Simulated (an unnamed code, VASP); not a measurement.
**K2BePd2 in VASP and in the unnamed code**

INCAR

```
ALGO = Normal ; EDIFF = 1E-6
EDIFFG = -0.04 ; ENCUT = 600
GGA = PE ; IBRION = 2
ISIF = 3 ; ISMEAR = 0
LASPH = T ; LCHARG = F
LREAL = F ; LWAVE = F
NELM = 80 ; NSW = 90
PREC = Accurate ; SIGMA = 0.1
```

KPOINTS

```
k-points
0
Gamma
  6 6 6
```

Contents of POSCAR:

```
K2BePd2
1.0
   -2.1694491941      2.1694491941      5.6921191727
    2.1694491941     -2.1694491941      5.6921191727
    2.1694491941      2.1694491941     -5.6921191727
K Be Pd
2 1 2
Direct
    0.6260000000      0.6260000000      0.0000000000
    0.3740000000      0.3740000000      0.0000000000
    0.0000000000      0.0000000000      0.0000000000
    0.2500000000      0.7500000000      0.5000000000
    0.7500000000      0.2500000000      0.5000000000
```

Input for the unnamed code:

```yaml
crystal:
  lattice:
    - [-2.1694491941, 2.1694491941, 5.6921191727]
    - [2.1694491941, -2.1694491941, 5.6921191727]
    - [2.1694491941, 2.1694491941, -5.6921191727]
  atoms:
    - { symbol: K, position: [0.626, 0.626, 0.0] }
    - { symbol: K, position: [0.374, 0.374, 0.0] }
    - { symbol: Be, position: [0.0, 0.0, 0.0] }
    - { symbol: Pd, position: [0.25, 0.75, 0.5] }
    - { symbol: Pd, position: [0.75, 0.25, 0.5] }
basis:
  ecutwfc: 420
kpoints:
  mp_grid: { grid: [6, 6, 6] }
hamiltonian:
  xc: pbe
scf:
  occupations: { method: gaussian, width: 0.1 }
  lower_state_search: "off"
output:
  forces: true
  stress: true
  eigenvalues: true
relax:
  adjacent_minimum: "off"
  f_tol: 0.04
  max_steps: 70
  cell: { stress_tol: 0.4 }
```

Alike in both runs: task relaxation of cell and atoms; functional PBE; k mesh 6 × 6 × 6; occupations gaussian, width 0.1 eV; no spin polarisation.

|  | VASP | unnamed code |
| --- | --- | --- |
| version | VASP 6.6.1 | unnamed code |
| potentials or method | VASP PAW PBE potentials, release 64 (K_sv, Be, Pd) | scalar-relativistic, plane waves, PAW |
| plane-wave cutoff (eV) | 600 | 420 |
| valence electrons in the cell | 40 | 56 |

```tsv
	VASP	unnamed code	unnamed code less VASP
gap on the k mesh at the Fermi level, each at its own relaxed structure (eV)	none	none	-
relaxed volume (Å³/atom)	27.25	28.58	+1.324
relaxed length of the cell vector where the two differ most in proportion (Å)	10.070	10.732	+0.6615
```

A gap of «none» marks a metal or a gap that the smearing closes. One of these differences is far larger than is usual between the two programs; its cause wasn't traced. VASP's potentials hold 40 valence electrons a cell and the unnamed code's 56, so a difference there can come from the potentials and not from the codes.

Noted on VASP's run: the volume moved by over 15 %.

Wall times: PBE cell relaxation in the unnamed code, 62 s on one thread of AMD EPYC 9R45 (Zen 5). The hosts were shared, and the unnamed code was a development build.
